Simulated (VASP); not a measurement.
# V: single point with PBE

Crystal: V.

```
CELL_PARAMETERS angstrom
-1.49844 1.49844 1.49844
1.49844 -1.49844 1.49844
1.49844 1.49844 -1.49844
ATOMIC_POSITIONS crystal
V 0.00000 0.00000 0.00000
```

* Program: VASP 6.6.1
* Task: single point
* Functional: PBE
* Potentials or basis: VASP PAW PBE potentials, release 64 (V_sv)
* Cutoff: 500 eV
* k mesh: 18 × 18 × 18
* Occupations: fermi-dirac, width 0.05 eV
* Spin: no spin polarisation

| Quantity | Value |
| --- | --- |
| Pressure | 0.0 GPa |
| Band gap on the k mesh | zero (an odd number of electrons rules out a gap without spin polarisation) |

Levels at points of the mesh, in eV from the Fermi level:
| k point | band 3 | band 4 | band 5 | band 6 | band 7 | band 8 | band 9 | band 10 |
| --- | --- | --- | --- | --- | --- | --- | --- | --- |
| (0.00, 0.00, 0.00) | -37.02 | -37.02 | -6.59 | 0.41 | 0.41 | 0.41 | 2.42 | 2.42 |
| (0.50, 0.00, 0.00) | -37.30 | -37.03 | -3.18 | -1.13 | 1.64 | 2.42 | 2.78 | 4.12 |
| (0.50, 0.50, 0.50) | -37.64 | -37.64 | -3.00 | -3.00 | 3.72 | 3.72 | 3.72 | 10.21 |

It took 15 s on 1 thread of Intel Xeon 8481C, with other jobs on the host, peak memory 0.15 GiB.
